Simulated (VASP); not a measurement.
Set up this calculation in VASP 6.6.1, as the native input.

```
Task                   : single point
Functional             : PBE
Dispersion             : D3(BJ)
Potentials or basis    : VASP PAW PBE potentials, release 64 (Ge_d, Se)
Cutoff                 : 410 eV
k mesh                 : 6 × 6 × 1
Occupations            : gaussian, width 0.1 eV
Spin                   : no spin polarisation
Dipole correction      : yes
Further INCAR settings : ALGO = Normal; EDIFF = 1e-06; NBANDS = 20; NELMDL = -8
```

The structure of GeSe2 lies in POSCAR:

```
GeSe2
1.0
    3.2821152000      0.0000000000      0.0000000000
   -1.6410576000      2.8423951413      0.0000000000
    0.0000000000      0.0000000000     32.0000000000
Ge Se
1 2
Direct
    0.0000000000      0.0000000000      0.5000000000
    0.3333333333      0.6666666667      0.5434962861
    0.6666666667      0.3333333333      0.4565037139
```

The input as run:

INCAR

```
PREC     = Accurate       # precision mode
ENCUT    = 410            # plane-wave cutoff, eV
EDIFF    = 1E-6           # SCF threshold, eV
ISMEAR   = 0              # smearing method
SIGMA    = 0.1            # smearing width, eV
LREAL    = False          # projectors in reciprocal space
LASPH    = True           # aspherical terms in the spheres
NELM     = 120            # most SCF steps
ALGO     = Normal         # electronic algorithm
ISIF     = 2              # what is computed and relaxed
LWAVE    = False          # write WAVECAR
LCHARG   = True           # write CHGCAR
LDIPOL   = True         
IDIPOL   = 3            
DIPOL    = 0.5 0.5 0.500
GGA      = PE             # functional
IVDW     = 12             # dispersion correction
LELF     = True           # ELF
LVHAR    = True         
LVACPOTAV= True         
NBANDS   = 20             # bands
GGA_COMPAT= False        
NELMDL   = -8
```

KPOINTS

```
Automatic mesh
0
Gamma
  6 6 1
```

Potentials or basis: VASP PAW PBE potentials, release 64 (Ge_d, Se).

Launch:

```bash
$ cat potpaw_PBE.64/Ge_d/POTCAR potpaw_PBE.64/Se/POTCAR > POTCAR
$ mpirun -np 1 vasp_std > vasp.out
```

It gave:

* Largest force: 3.621 eV/Å
* Band gap on the k mesh: zero (bands 13 and 14 overlap by 0.11 eV)
* Dispersion energy per atom: -0.313 eV
* Work function of the upper face: 5.02 eV
* Work function of the lower face: 5.02 eV

Caveat: the k points lie up to 0.37 Å⁻¹ apart.

It took 2.6 min on 1 thread of Intel Xeon 8481C, with other jobs on the host, peak memory 0.33 GiB.
